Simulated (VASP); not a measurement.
## SiC: relaxation of cell and atoms with PBE

The system is SiC.

```
Si C
1.0
     0.00000    1.96821    1.96821
     1.96821    0.00000    1.96821
     1.96821    1.96821    0.00000
Si C
1 1
Direct
  0.00000 0.00000 0.00000
  0.25000 0.25000 0.25000
```

```json
{"Program": "VASP 6.6.1", "Task": "relaxation of cell and atoms", "Functional": "PBE", "Potentials or basis": "VASP PAW PBE potentials, release 64 (Si, C)", "Cutoff": "600 eV", "k mesh": "16 × 16 × 16", "Occupations": "gaussian, width 0.02 eV", "Spin": "no spin polarisation", "Target pressure": "187.5 GPa", "Dipole correction": "no", "Further INCAR settings": "ALGO = Normal; EDIFF = 1e-07; IBRION = 2; EDIFFG = -0.004; NSW = 70; ISIF = 3"}
```

* Relaxed volume: 6.97 Å³/atom
* Relaxed cell: a = 2.702 Å, b = 2.702 Å, c = 2.702 Å, α = 60.00°, β = 60.00°, γ = 60.00°
* Space group after relaxing (to 0.1 Å): F-43m (No. 216)
* Energy change on relaxing (the run minimises the enthalpy): +627.1 meV/atom
* Ionic steps: 5
* Pressure after relaxing: 187.5 GPa
* Band gap on the k mesh: 0.88 eV (least direct gap 4.79 eV)

Step by step:
```tsv
step	energy change (eV)	largest force (eV/Å)	pressure (GPa)	volume (Å³)
1	0.0000	0.0000	124.45	15.25
2	11.9899	0.0000	708.79	9.54
3	1.0121	0.0000	175.61	14.16
4	1.2044	0.0000	185.07	13.99
5	1.2541	0.0000	187.50	13.95
```

Final structure:
```
Si C
1.0
     0.00000    1.91044    1.91044
     1.91044    0.00000    1.91044
     1.91044    1.91044    0.00000
Si C
1 1
Direct
  0.00000 0.00000 0.00000
  0.25000 0.25000 0.25000
```

Levels at points of the mesh, in eV from the valence-band top:
| k point | band 1 | band 2 | band 3 | band 4 | band 5 | band 6 | band 7 | band 8 |
| --- | --- | --- | --- | --- | --- | --- | --- | --- |
| (0.00, 0.00, 0.00) | -18.83 | -0.01 | -0.01 | -0.01 | 10.68 | 10.68 | 10.68 | 11.08 |
| (0.50, 0.00, 0.00) | -13.54 | -11.01 | -1.08 | -1.08 | 9.02 | 9.02 | 9.39 | 12.35 |
| (0.50, 0.50, 0.00) | -11.65 | -9.33 | -3.91 | -3.91 | 0.88 | 6.01 | 19.07 | 19.07 |

Wall time 70 s on 1 thread of Intel Xeon 8481C, on a shared host, peak memory 0.15 GiB.

Caveat: the cell is relaxed towards a set pressure, so the run minimises the enthalpy, not the energy. A k mesh can miss the band edges.
